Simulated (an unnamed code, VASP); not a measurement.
Ge: VASP beside the unnamed code

INCAR

```
ALGO = Normal
DIPOL = 0.5 0.5 0.500
EDIFF = 1E-7
ENCUT = 520
GGA = PE
IDIPOL = 3
ISIF = 2
ISMEAR = 0
IVDW = 12
LASPH = T
LCHARG = T
LDIPOL = T
LELF = T
LREAL = F
LVACPOTAV = T
LVHAR = T
LWAVE = F
NBANDS = 21
NELM = 100
PREC = Accurate
SIGMA = 0.1
```

Contents of KPOINTS:

```
k-points
0
Gamma
  12 12 1
```

POSCAR

```
Ge
1.0
    4.0950000000      0.0000000000      0.0000000000
   -2.0475000000      3.5463740285      0.0000000000
    0.0000000000      0.0000000000     28.0000000000
Ge
2
Direct
    0.3333333333      0.6666666667      0.5183214286
    0.6666666667      0.3333333333      0.4816785714
```

Input for the unnamed code:

```yaml
crystal:
  lattice:
    - [4.095, 0.0, 0.0]
    - [-2.0475, 3.5463740285, 0.0]
    - [0.0, 0.0, 28.0]
  atoms:
    - { symbol: Ge, position: [0.3333333333, 0.6666666667, 0.5183214286] }
    - { symbol: Ge, position: [0.6666666667, 0.3333333333, 0.4816785714] }
  periodic: [true, true, false]
basis:
  ecutwfc: 420
kpoints:
  mp_grid: { grid: [12, 12, 1] }
hamiltonian:
  xc: pbe
  pseudopotentials: { kind: paw, paw: { folder: soft_1 } }
  dispersion: d3bj
scf:
  occupations: { method: gaussian, width: 0.1 }
output:
  forces: true
  stress: true
  eigenvalues: true
```

Alike in both runs: task single point; functional PBE; dispersion D3(BJ); k mesh 12 × 12 × 1; occupations gaussian, width 0.1 eV; no spin polarisation.

|  | VASP | unnamed code |
| --- | --- | --- |
| version | VASP 6.6.1 | unnamed code |
| potentials or method | VASP PAW PBE potentials, release 64 (Ge_d) | scalar-relativistic, plane waves, PAW |
| plane-wave cutoff (eV) | 520 | 420 |
| valence electrons in the cell | 28 | 28 |

|  | VASP | unnamed code | unnamed code less VASP |
| --- | --- | --- | --- |
| gap on the k mesh at the Fermi level (eV) | none | none | - |
| rms of the force components (eV/Å) | 0.795 | 0.794 | -0.0004 |
| work function, face that differs most (eV) | 4.23 | 4.23 | 0.000 |

Atom by atom the forces differ by 0.000 eV/Å (rms over components). A gap of «none» marks a metal or a gap that the smearing closes.

Run times:

|  | VASP | unnamed code |
| --- | --- | --- |
| wall time | not given | 18 s |
| run on | 1 core | 1 thread |
| processor | Intel Xeon 8259CL | Arm Neoverse N1 |
| launch command | `mpirun -np 1 vasp_std > vasp.out` | `dft run input.yaml --threads 1 --pin off --max-ram 3072MiB --backend cpu --events-out ev --progress --plain --runs-dir out` |

Each run was timed once on a host shared with other jobs, which can slow it. A time includes anything else that the run computed. The unnamed code was a development build.
